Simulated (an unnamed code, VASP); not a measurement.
**Two plane-wave programs on Cs**

The input INCAR:

```
SYSTEM = Cs
ALGO = Normal
EDIFF = 1E-6
ENCUT = 520
ISIF = 2
ISMEAR = -1
LASPH = .TRUE.
LCHARG = .TRUE.
LELF = .TRUE.
LREAL = .FALSE.
LVHAR = .TRUE.
LWAVE = .FALSE.
NBANDS = 10
NELM = 60
PREC = Accurate
SIGMA = 0.1
```

The input KPOINTS:

```
k-points
0
G
  8 8 8
  0 0 0
```

File POSCAR:

```
Cs
1.0
    4.6726648795      0.0000000000      0.0000000000
    0.0000000000      4.6726648795      0.0000000000
    0.0000000000      0.0000000000      4.6726648795
Cs
1
Direct
    0.0000000000      0.0000000000      0.0000000000
```

Input for the unnamed code:

```yaml
crystal:
  lattice:
    - [4.6726648795, 0.0, 0.0]
    - [0.0, 4.6726648795, 0.0]
    - [0.0, 0.0, 4.6726648795]
  atoms:
    - { symbol: Cs, position: [0.0, 0.0, 0.0] }
hamiltonian:
  xc: lda
  pseudopotentials:
    kind: paw
    paw:
      Cs: "pseudopotentials/Cs.paw"
basis:
  ecutwfc: 420
  fft_grid_basis: typed
kpoints:
  mp_grid: { grid: [8, 8, 8], shift: [0, 0, 0] }
magnetization:
  spin_polarized: false
scf:
  occupations: { method: fermi_dirac, width: 0.1 }
  lower_state_search: "off"
output:
  stress: true
  write_density: true
  write_potential: true
  elf: true
  volumetric_format: npy
```

Alike in both runs: task single point; functional LDA; k mesh 8 × 8 × 8; occupations fermi-dirac, width 0.1 eV; no spin polarisation.

|  | VASP | unnamed code |
| --- | --- | --- |
| version | VASP 6.6.1 | unnamed code |
| potentials or method | VASP PAW LDA potentials, release 64 (Cs_sv) | plane waves (420 eV) with PAW, scalar-relativistic |
| plane-wave cutoff (eV) | 520 | 420 |
| valence electrons in the cell | 9 | 9 |

```csv
,VASP,unnamed code,unnamed code less VASP
pressure (GPa),0.1,0.1,+0.01
```

The unnamed code warns that its potentials were made for another functional, while VASP's fit it. LDA's correlation is that of Perdew and Zunger in VASP and of Perdew and Wang (1992) in the unnamed code.

Neither program's run includes spin-orbit coupling.

Time and hardware:

- unnamed code: 1.4 s of wall time on 2 threads of an Arm Neoverse V1.

Each time is that of a single run on a shared host, so it is rough. A time includes anything else that the run computed. The unnamed code was a development build.
